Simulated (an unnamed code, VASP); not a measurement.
## P2Se2O in VASP and in the unnamed code

```
P Se O
1.0
     3.68356    0.00000    0.00000
     0.00000    3.68356    0.00000
     0.00000    0.00000    7.89736
P Se O
2 2 1
Direct
  0.50000 0.50000 0.99965
  0.00000 0.00000 0.94238
  0.50000 0.50000 0.28512
  0.00000 0.00000 0.34837
  0.00000 0.00000 0.75287
```

Alike in both runs: task relaxation of cell and atoms; functional PBE; dispersion D3(BJ); k mesh 10 × 10 × 6; occupations gaussian, width 0.1 eV; no spin polarisation.

|  | VASP | unnamed code |
| --- | --- | --- |
| version | VASP 6.6.1 | unnamed code |
| potentials or method | VASP PAW PBE potentials, release 64 (P, Se, O) | scalar-relativistic, plane waves, PAW |
| plane-wave cutoff (eV) | 600 | 420 |
| valence electrons in the cell | 28 | 48 |

The unnamed code gave:

| Property | Result |
| --- | --- |
| gap on the k mesh at the Fermi level, each at its own relaxed structure (eV) | none |
| relaxed volume (Å³/atom) | 21.31 |
| relaxed length of the cell vector where the two differ most in proportion (Å) | 7.900 |

Task: Which values does VASP return?

Result: gap on the k mesh at the Fermi level, each at its own relaxed structure (eV): none; relaxed volume (Å³/atom): 21.24; relaxed length of the cell vector where the two differ most in proportion (Å): 7.879.

A gap of «none» marks a metal or a gap that the smearing closes. VASP's potentials hold 28 valence electrons a cell and the unnamed code's 48, so a difference there can come from the potentials and not from the codes.

Cost of the runs:

- unnamed code: 130 s of wall time on 1 thread of an Intel Xeon at 2.7 GHz, started by `dft run input.yaml --threads 1 --pin off --max-ram 2560MiB --backend cpu --events-out ev --progress --plain --runs-dir out`.

Each run was timed once on a shared host, so it is rough. The unnamed code's time covers its whole relaxation, of 6 steps. The unnamed code was a development build. These times show the scale of the cost.
